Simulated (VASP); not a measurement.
# CoCN (R3m) in VASP: further runs

Runs on CoCN. Level: PBEsol+U. Tasks: single point.

Everything below comes from runs of VASP 6.6.1. Logs are shortened: lines on timing, memory, paths and dates and some standing lists are left out, and cuts for length are marked.

**1. The cell of the first run**

It takes space group R3m (No. 160, trigonal). Conventional cell: a = 2.804 Å, b = 2.804 Å, c = 10.821 Å, α = 90.00°, β = 90.00°, γ = 120.00°. Co (site symmetry 3m) has 3 N at 1.99 Å and 3 C at 2.00 Å within 2.6 Å. Within 1.7 Å of N (site symmetry 3m) lie 1 C at 1.27 Å. C (site symmetry 3m) has 1 N at 1.27 Å within 1.7 Å.

**2. Single point, PBEsol+U, collinear spin, ferromagnetic start**

INCAR

```
SYSTEM = CoCN
ALGO = Normal ; EDIFF = 1E-6
ENCUT = 600 ; GGA = PS
GGA_COMPAT = .False. ; ISIF = 2
ISMEAR = -1 ; ISPIN = 2
LASPH = .True. ; LCHARG = .True.
LDAU = .True. ; LDAUJ = 0 0 0
LDAUL = 2 -1 -1 ; LDAUPRINT = 1
LDAUTYPE = 2 ; LDAUU = 4 0 0
LELF = .True. ; LMAXMIX = 4
LORBIT = 11 ; LREAL = .False.
LVHAR = .True. ; LWAVE = .False.
MAGMOM = 2 0 0 ; NBANDS = 20
NELM = 200 ; PREC = Accurate
SIGMA = 0.05
```

KPOINTS

```
k-points
0
Gamma
  11 11 11
  0 0 0
```

POSCAR

```
CoCN
1.0
    1.4019882300      0.8094382820      3.6070378002
   -1.4019882300      0.8094382820      3.6070378002
    0.0000000000     -1.6188765640      3.6070378002
Co N C
1 1 1
Direct
    0.0025050000      0.0025050000      0.0025050000
    0.5618340000      0.5618340000      0.5618340000
    0.4448776700      0.4448776700      0.4448776700
```

Potentials or basis: VASP PAW PBE potentials, release 64 (Co, N, C).

Launch:

```bash
$ cat potpaw_PBE.64/Co/POTCAR potpaw_PBE.64/N/POTCAR potpaw_PBE.64/C/POTCAR > POTCAR
$ mpirun -np 1 vasp_std > vasp.out
```

OUTCAR:

```text
SYSTEM = CoCN
   EDIFF = 1E-6
   ENCUT = 600
   GGA = PS
   ISIF = 2
   ISMEAR = -1
   ISPIN = 2
   LASPH = .True.
   LORBIT = 11
   LREAL = .False.
   NELM = 200
   PREC = Accurate

 ion  position               nearest neighbor table
   1  0.003  0.003  0.003-   2 1.99   2 1.99   2 1.99   3 2.00   3 2.00   3 2.00
   2  0.562  0.562  0.562-   3 1.27   1 1.99   1 1.99   1 1.99
   3  0.445  0.445  0.445-   2 1.27   1 2.00   1 2.00   1 2.00

  LATTYP: Found a trigonal (rhomboedric) cell.
 ALAT       =     3.9536670347
 COS(alpha) =     0.7485112584

  Lattice vectors:

 A1 = (   1.4019882300,   0.8094382820,   3.6070378002)
 A2 = (  -1.4019882300,   0.8094382820,   3.6070378002)
 A3 = (   0.0000000000,  -1.6188765640,   3.6070378002)

Analysis of symmetry for initial positions (statically):
=====================================================================
 Subroutine PRICEL returns:
 Original cell was already a primitive cell.

 Routine SETGRP: Setting up the symmetry group for a
 trigonal (rhombohedral) supercell.

 Subroutine GETGRP returns: Found  6 space group operations
 (whereof  6 operations were pure point group operations)
 out of a pool of 12 trial point group operations.

The static configuration has the point symmetry C_3v.

Analysis of symmetry for dynamics (positions and initial velocities):
=====================================================================
 Subroutine PRICEL returns:
 Original cell was already a primitive cell.

 Routine SETGRP: Setting up the symmetry group for a
 trigonal (rhombohedral) supercell.

 Subroutine GETGRP returns: Found  6 space group operations
 (whereof  6 operations were pure point group operations)
 out of a pool of 12 trial point group operations.

The dynamic configuration has the point symmetry C_3v.

Analysis of structural, dynamic, and magnetic symmetry:
=====================================================================
 Subroutine PRICEL returns:
 Original cell was already a primitive cell.

 Routine SETGRP: Setting up the symmetry group for a
 trigonal (rhombohedral) supercell.

 Subroutine GETGRP returns: Found  6 space group operations
 (whereof  6 operations were pure point group operations)
 out of a pool of 12 trial point group operations.

The overall configuration has the point symmetry C_3v.

 Subroutine INISYM returns: Found  6 space group operations
 (whereof  6 operations are pure point group operations),
 and found     1 'primitive' translations

----------------------------------------------------------------------------------------

                                     Primitive cell

  volume of cell :      24.5601

  direct lattice vectors                    reciprocal lattice vectors
     1.401988230  0.809438282  3.607037800     0.356636375  0.205904107  0.092411932
    -1.401988230  0.809438282  3.607037800    -0.356636375  0.205904107  0.092411932
     0.000000000 -1.618876564  3.607037800     0.000000000 -0.411808214  0.092411932

  length of vectors
     3.953667035  3.953667035  3.953667035     0.422049725  0.422049725  0.422049725

  position of ions in fractional coordinates (direct lattice)
     0.002505000  0.002505000  0.002505000
     0.561834000  0.561834000  0.561834000
     0.444877670  0.444877670  0.444877670

  ion indices of the primitive-cell ions
   primitive index   ion index
                 1           1
                 2           2
                 3           3

----------------------------------------------------------------------------------------

 KPOINTS: k-points

Automatic generation of k-mesh.
 Grid dimensions read from file:
 generate k-points for:   11   11   11

 Generating k-lattice:

  Cartesian coordinates                     Fractional coordinates (reciprocal lattice)
     0.032421489  0.018718555  0.008401085     0.090909091 -0.000000000  0.000000000
    -0.032421489  0.018718555  0.008401085    -0.000000000  0.090909091  0.000000000
     0.000000000 -0.037437110  0.008401085     0.000000000  0.000000000  0.090909091

  Length of vectors
[... 30 lines left out ...]
  o =  0.9517  v =  0.0000  0.0000 -1.0000  0.0000  0.0000  0.0000  0.0000  0.0000  0.0000  0.0000      0.0000  0.0000  0.0000  0.0000  0.0000  0.0000  0.0000  0.0000  0.0000  0.0000
  o =  0.9576  v = -0.9826  0.0000 -0.0000 -0.1857  0.0000  0.0000  0.0000  0.0000  0.0000  0.0000      0.0000  0.0000  0.0000  0.0000  0.0000  0.0000  0.0000  0.0000  0.0000  0.0000
  o =  0.9576  v =  0.0000  0.1857  0.0000  0.0000  0.9826  0.0000  0.0000  0.0000  0.0000  0.0000      0.0000  0.0000  0.0000  0.0000  0.0000  0.0000  0.0000  0.0000  0.0000  0.0000

 number of electron      18.0000001 magnetization       1.6074422

 Free energy of the ion-electron system (eV)
  ---------------------------------------------------
  ext. energy  EPLUGINS =         0.00000000
  ---------------------------------------------------
  free energy    TOTEN  =       -21.84037782 eV

  energy without entropy =      -21.82941184  energy(sigma->0) =      -21.83489483

 E-fermi :   7.9227     XC(G=0): -12.9250

 val. band max:        7.9216947908   @ k =   0.4545   0.2727   0.1818
 cond. band min:       7.9397013532   @ k =   0.2727   0.1818   0.1818
 fundamental gap:      0.0180065623
 Fermi energy:         7.9227443146

 spin component 1

 k-point     1 :       0.0000    0.0000    0.0000
  band No.  band energies     occupation
      1     -11.3516      1.00000
      2      -1.3503      1.00000
      3      -0.3621      1.00000
      4       2.7963      1.00000
      5       2.7963      1.00000
      6       5.0902      1.00000
[... 12 lines left out ...]
     19      27.7379      0.00000
[... 513 lines left out ...]
      4       1.7717      1.00000
      5       2.7742      1.00000
      6       3.9806      1.00000
[... 12 lines left out ...]
     19      29.8915      0.00000
     20      30.6646      0.00000

 [... further k-points ...]

 spin component 2

 k-point     1 :       0.0000    0.0000    0.0000
  band No.  band energies     occupation
      1     -11.2018      1.00000
      2      -1.0778      1.00000
      3      -0.2200      1.00000
      4       5.4742      1.00000
      5       5.4742      1.00000
      6       6.2599      1.00000
[... 12 lines left out ...]
     19      28.1481      0.00000
[... 513 lines left out ...]
      4       2.4817      1.00000
      5       3.4744      1.00000
      6       5.8172      1.00000
[... 12 lines left out ...]
     19      30.1255      0.00000
     20      30.9449      0.00000

 [... further k-points ...]
[... 5 lines left out ...]
  --------------------------------------------------------------------------------------
  -------------------------------------------------------------------------------------
  Total        0.3208167      0.3208167     -0.8560460      0.0000000      0.0000000      0.0000000
  in kB       20.9284725     20.9284725    -55.8441453      0.0000000      0.0000000      0.0000000
  external PRESSURE =      -4.6624001 kB  Pullay stress =       0.0000000 kB

 VOLUME and BASIS-vectors are now :
 -----------------------------------------------------------------------------
  energy-cutoff  :      600.00
  volume of cell :       24.56
      direct lattice vectors                 reciprocal lattice vectors
     1.401988230  0.809438282  3.607037800     0.356636375  0.205904107  0.092411932
    -1.401988230  0.809438282  3.607037800    -0.356636375  0.205904107  0.092411932
     0.000000000 -1.618876564  3.607037800     0.000000000 -0.411808214  0.092411932

 POSITION                                       TOTAL-FORCE (eV/Angst)
 -----------------------------------------------------------------------------------
      0.00000      0.00000      0.02711         0.000000      0.000000     -0.501920
      0.00000      0.00000      6.07967         0.000000      0.000000     -1.528374
      0.00000      0.00000      4.81407         0.000000      0.000000      2.030294
 -----------------------------------------------------------------------------------
    total drift:                                0.000000     -0.000000      0.000207

  FREE ENERGIE OF THE ION-ELECTRON SYSTEM (eV)
  ---------------------------------------------------
  free  energy   TOTEN  =       -21.8403778184 eV

  energy  without entropy=      -21.8294118395  energy(sigma->0) =      -21.83489483

 total charge

# of ion       s       p       d       tot
------------------------------------------
    1        0.431   0.632   7.481   8.544
    2        1.252   2.582   0.000   3.835
    3        0.897   1.584   0.000   2.482
--------------------------------------------------
tot          2.581   4.799   7.481  14.861

 magnetization (x)

# of ion       s       p       d       tot
------------------------------------------
    1        0.028   0.026   1.427   1.481
    2        0.011   0.089   0.000   0.099
    3       -0.002   0.019   0.000   0.017
--------------------------------------------------
tot          0.037   0.134   1.427   1.598
```

Wall time 5.1 min (1 thread of Oxide Virtual Turin-like, shared host); peak memory 0.27 GiB.

What came out:

- Free energy: -21.8404 eV
- Pressure: -0.5 GPa
- Largest force: 2.030 eV/Å
- Net moment: 1.61 μB per cell
- Site moments: Co +1.48; N +0.10; C +0.02 μB
- Valence electrons inside the program's atomic spheres: Co 8.54; N 3.83; C 2.48

Forces in eV/Å, atoms in the order of the input:
```
Co   0.000  0.000 -0.502
N    0.000  0.000 -1.528
C    0.000  0.000  2.030
```

Stress tensor (GPa, compression positive):
```
 2.09  0.00  0.00
 0.00  2.09  0.00
 0.00  0.00 -5.58
```

Eigenvalues of the final occupation matrices:
| site | spin | trace | eigenvalues |
| --- | --- | --- | --- |
| site 1 d | 1 | 4.47 | 0.80 0.80 0.95 0.96 0.96 |
| site 1 d | 2 | 3.05 | 0.31 0.31 0.78 0.78 0.87 |

Caveat: the stress differs along the axes, from -6 to 2 GPa; the PAW data sets were made with another functional, which shifts forces and pressure a little; a cell with one magnetic atom can't hold antiferromagnetic order, which such compounds often take.

**3. Single point, PBEsol+U, collinear spin, ferromagnetic start**

INCAR

```
  PREC = Accurate
  ENCUT = 600
  EDIFF = 1E-6
  ISMEAR = -1
  SIGMA = 0.05
  LREAL = F
  LASPH = T
  NELM = 200
  ALGO = Normal
  ISIF = 2
  LWAVE = F
  LCHARG = F
  ISPIN = 2
  MAGMOM = 2 0 0
  LORBIT = 11
  LMAXMIX = 4
  LDAU = T
  LDAUTYPE = 2
  LDAUL = 2 -1 -1
  LDAUU = 8 0 0
  LDAUJ = 0 0 0
  LDAUPRINT = 1
  GGA = PS
  NBANDS = 20
  GGA_COMPAT = F
```

KPOINTS

```
Automatic mesh
0
Gamma
  11 11 11
```

POSCAR is that of step 2.

Potentials or basis: VASP PAW PBE potentials, release 64 (Co, N, C).

Launch:

```bash
$ cat potpaw_PBE.64/Co/POTCAR potpaw_PBE.64/N/POTCAR potpaw_PBE.64/C/POTCAR > POTCAR
$ mpirun -np 1 vasp_std > vasp.out
```

Run time: 3.9 min. Hardware: 1 thread of Oxide Virtual Turin-like, shared host; peak memory 0.27 GiB.

The run converged. Its results:

| Property | Result |
| --- | --- |
| Free energy | -19.9255 eV |
| Pressure | 13.7 GPa |
| Largest force | 6.288 eV/Å |
| Band gap on the k mesh | 0.49 eV (least direct gap 0.54 eV) |
| Net moment | 2.00 μB per cell |
| Site moments | Co +1.93; N +0.06; C +0.03 μB |
| Valence electrons inside the program's atomic spheres | Co 8.69; N 3.84; C 2.48 |

Forces in eV/Å, atoms in the order of the input:
```
Co   0.000  0.000 -0.673
N    0.000  0.000 -5.614
C    0.000  0.000  6.288
```

Stress tensor (GPa, compression positive):
```
23.21  0.00  0.00
 0.00 23.21  0.00
 0.00  0.00 -5.32
```

Levels at points of the mesh, in eV from the valence-band top:
Spin up:
```tsv
k point	band 6	band 7	band 8	band 9	band 10	band 11	band 12	band 13	band 14	band 15
(0.00, 0.00, 0.00)	-3.46	-3.46	-3.27	-1.77	-1.77	5.99	5.99	10.52	11.49	14.60
```
Spin down:
```tsv
k point	band 4	band 5	band 6	band 7	band 8	band 9	band 10	band 11	band 12	band 13
(0.00, 0.00, 0.00)	-2.12	-2.12	-2.06	-1.67	-1.67	1.65	1.65	9.14	9.14	10.71
```

Eigenvalues of the final occupation matrices:
| site | spin | trace | eigenvalues |
| --- | --- | --- | --- |
| site 1 d | 1 | 4.80 | 0.91 0.91 0.97 1.00 1.00 |
| site 1 d | 2 | 2.93 | 0.13 0.13 0.86 0.86 0.94 |

Caveat: the stress differs along the axes, from -5 to 23 GPa; the PAW data sets were made with another functional, which shifts forces and pressure a little; a cell with one magnetic atom can't hold antiferromagnetic order, which such compounds often take. The state reached can hang on the start; a lower one may exist.

**4. Single point, PBEsol+U, collinear spin, ferromagnetic start**

POSCAR is that of step 3.

INCAR.step1

```
PREC     = Accurate       # precision mode
ENCUT    = 520            # plane-wave cutoff, eV
EDIFF    = 1E-6           # SCF threshold, eV
ISMEAR   = -1             # smearing method
SIGMA    = 0.05           # smearing width, eV
LREAL    = F              # projectors in reciprocal space
LASPH    = T              # aspherical terms in the spheres
NELM     = 200            # most SCF steps
ALGO     = Normal         # electronic algorithm
ISIF     = 2              # what is computed and relaxed
LWAVE    = F              # write WAVECAR
LCHARG   = T              # write CHGCAR
ISPIN    = 2              # spin polarisation
MAGMOM   = 2 0 0          # initial moments
LMAXMIX  = 4              # l up to which the mixer works
LDAU     = T              # DFT+U
LDAUTYPE = 2            
LDAUL    = 2 -1 -1        # shell
LDAUU    = 2 0 0          # U, eV
LDAUJ    = 0 0 0        
LDAUPRINT= 1            
GGA      = PS             # functional
NBANDS   = 20             # bands
GGA_COMPAT= F            
NEDOS    = 2001           # points of the DOS
LORBIT   = 11             # projections on sites
```

KPOINTS.step1

```
regular mesh
0
Gamma
  11 11 11
```

INCAR.step2

```
PREC     = Accurate       # precision mode
ENCUT    = 520            # plane-wave cutoff, eV
EDIFF    = 1E-6           # SCF threshold, eV
ISMEAR   = -5             # smearing method
SIGMA    = 0.05           # smearing width, eV
LREAL    = F              # projectors in reciprocal space
LASPH    = T              # aspherical terms in the spheres
NELM     = 200            # most SCF steps
ALGO     = Normal         # electronic algorithm
ISIF     = 2              # what is computed and relaxed
LWAVE    = F              # write WAVECAR
LCHARG   = F              # write CHGCAR
ISPIN    = 2              # spin polarisation
MAGMOM   = 2 0 0          # initial moments
LORBIT   = 11             # projections on sites
LMAXMIX  = 4              # l up to which the mixer works
LDAU     = T              # DFT+U
LDAUTYPE = 2            
LDAUL    = 2 -1 -1        # shell
LDAUU    = 2 0 0          # U, eV
LDAUJ    = 0 0 0        
LDAUPRINT= 1            
GGA      = PS             # functional
NEDOS    = 2001           # points of the DOS
ICHARG   = 11             # starting density
GGA_COMPAT= F
```

KPOINTS.step2

```
regular mesh
0
Gamma
  17 17 17
```

Launch:

```bash
$ cat potpaw_PBE.64/Co/POTCAR potpaw_PBE.64/N/POTCAR potpaw_PBE.64/C/POTCAR > POTCAR
$ cp INCAR.step1 INCAR
$ cp KPOINTS.step1 KPOINTS
$ mpirun -np 1 vasp_std > vasp.out
$ cp INCAR.step2 INCAR
$ cp KPOINTS.step2 KPOINTS
$ mpirun -np 1 vasp_std > vasp.out
```

It took 5.4 min on 1 thread of Oxide Virtual Turin-like, shared host; peak memory 0.39 GiB.

The run converged. Its results:

- Net moment: 0.00 μB per cell
- Valence electrons inside the program's atomic spheres: Co 8.54; N 3.82; C 2.48

Levels at points of the mesh, in eV from the Fermi level:
Spin up:
| k point | band 6 | band 7 | band 8 | band 9 | band 10 | band 11 | band 12 | band 13 |
| --- | --- | --- | --- | --- | --- | --- | --- | --- |
| (0.00, 0.00, 0.00) | -2.17 | -2.17 | -1.77 | -1.51 | -1.51 | 6.57 | 6.57 | 10.15 |
Spin down:
```
           k point  band 7  band 8  band 9  band 10  band 11  band 12
(0.00, 0.00, 0.00)   -2.17   -1.77   -1.51    -1.51     6.57     6.57
```

Eigenvalues of the final occupation matrices:
| site | spin | trace | eigenvalues |
| --- | --- | --- | --- |
| site 1 d | 1 | 3.77 | 0.59 0.59 0.85 0.85 0.91 |
| site 1 d | 2 | 3.77 | 0.59 0.59 0.85 0.85 0.91 |

Caveat: the moments typed at the start vanished in this run; the PAW data sets were made with another functional, which shifts forces and pressure a little. The state reached can hang on the start; a lower one may exist.

**5. Single point, PBEsol+U, collinear spin, ferromagnetic start**

POSCAR is that of step 4.

INCAR.step1

```
SYSTEM = CoCN
PREC = Accurate ; ENCUT = 520
EDIFF = 1E-6 ; ISMEAR = -1
SIGMA = 0.05 ; LREAL = .False.
LASPH = .True. ; NELM = 200
ALGO = Normal ; ISIF = 2
LWAVE = .False. ; LCHARG = .True.
ISPIN = 2 ; MAGMOM = 2 0 0
LMAXMIX = 4 ; LDAU = .True.
LDAUTYPE = 2 ; LDAUL = 2 -1 -1
LDAUU = 6 0 0 ; LDAUJ = 0 0 0
LDAUPRINT = 1 ; GGA = PS
NBANDS = 20 ; GGA_COMPAT = .False.
NEDOS = 2001 ; LORBIT = 11
```

KPOINTS.step1

```
Automatic mesh
0
Gamma
  11 11 11
  0 0 0
```

INCAR.step2

```
SYSTEM = CoCN
PREC = Accurate ; ENCUT = 520
EDIFF = 1E-6 ; ISMEAR = -5
SIGMA = 0.05 ; LREAL = .False.
LASPH = .True. ; NELM = 200
ALGO = Normal ; ISIF = 2
LWAVE = .False. ; LCHARG = .False.
ISPIN = 2 ; MAGMOM = 2 0 0
LORBIT = 10 ; LMAXMIX = 4
LDAU = .True. ; LDAUTYPE = 2
LDAUL = 2 -1 -1 ; LDAUU = 6 0 0
LDAUJ = 0 0 0 ; LDAUPRINT = 1
GGA = PS ; NEDOS = 2001
ICHARG = 11 ; GGA_COMPAT = .False.
```

KPOINTS.step2

```
Automatic mesh
0
Gamma
  17 17 17
  0 0 0
```

Launch:

```bash
$ cat potpaw_PBE.64/Co/POTCAR potpaw_PBE.64/N/POTCAR potpaw_PBE.64/C/POTCAR > POTCAR
$ cp INCAR.step1 INCAR
$ cp KPOINTS.step1 KPOINTS
$ mpirun -np 1 vasp_std > vasp.out
$ cp INCAR.step2 INCAR
$ cp KPOINTS.step2 KPOINTS
$ mpirun -np 1 vasp_std > vasp.out
```

It took 8.1 min on 1 thread of Oxide Virtual Turin-like, shared host; peak memory 0.39 GiB.

It converged, with:

| Item | Value |
| --- | --- |
| Net moment | 2.00 μB per cell |
| Site moments | Co +1.86; N +0.09; C +0.04 μB |
| Valence electrons inside the program's atomic spheres | Co 8.60; N 3.86; C 2.48 |

Levels at points of the mesh, in eV from the valence-band top:
Spin up:
| k point | band 8 | band 9 | band 10 | band 11 | band 12 | band 13 |
| --- | --- | --- | --- | --- | --- | --- |
| (0.00, 0.00, 0.00) | -3.21 | -2.15 | -2.15 | 5.83 | 5.83 | 10.23 |
Spin down:
```
           k point  band 5  band 6  band 7  band 8  band 9  band 10  band 11  band 12
(0.00, 0.00, 0.00)   -2.19   -1.92   -1.87   -1.87    0.41     0.41     8.16     8.16
```

Eigenvalues of the final occupation matrices:
| site | spin | trace | eigenvalues |
| --- | --- | --- | --- |
| site 1 d | 1 | 4.70 | 0.89 0.89 0.96 0.98 0.98 |
| site 1 d | 2 | 2.91 | 0.17 0.17 0.83 0.83 0.91 |

Caveat: the PAW data sets were made with another functional, which shifts forces and pressure a little; a cell with one magnetic atom can't hold antiferromagnetic order, which such compounds often take. The state reached can hang on the start; a lower one may exist.

**6. Overview**

| U | cutoff (eV) | k mesh for the DOS | occupations for the DOS | gap on the mesh (eV) | pressure (GPa) | moment (μB) | largest force (eV/Å) |
| --- | --- | --- | --- | --- | --- | --- | --- |
| Co d U = 4.0 eV | 600 | - | - | none | -0.5 | 1.61 | 2.03 |
| Co d U = 8.0 eV | 600 | - | - | 0.49 | 13.7 | 2.00 | 6.29 |
| Co d U = 6.0 eV | 520 | 17 × 17 × 17 | tetrahedron | - | - | 2.00 | - |

Alike in all rows: task single point; level PBEsol+U; potentials or basis VASP PAW PBE potentials, release 64 (Co, N, C); spin collinear, ferromagnetic start; cell as given; k mesh 11 × 11 × 11; smearing fermi-dirac 0.05 eV.

Caveats: the PAW data sets were made with another functional, which shifts forces and pressure a little; a cell with one magnetic atom can't hold antiferromagnetic order, which such compounds often take; the stress differs along the axes, from -6 to 2 GPa (at least some runs); the stress differs along the axes, from -5 to 23 GPa (at least some runs).

Absolute energies hang on the potentials; compare differences alone.
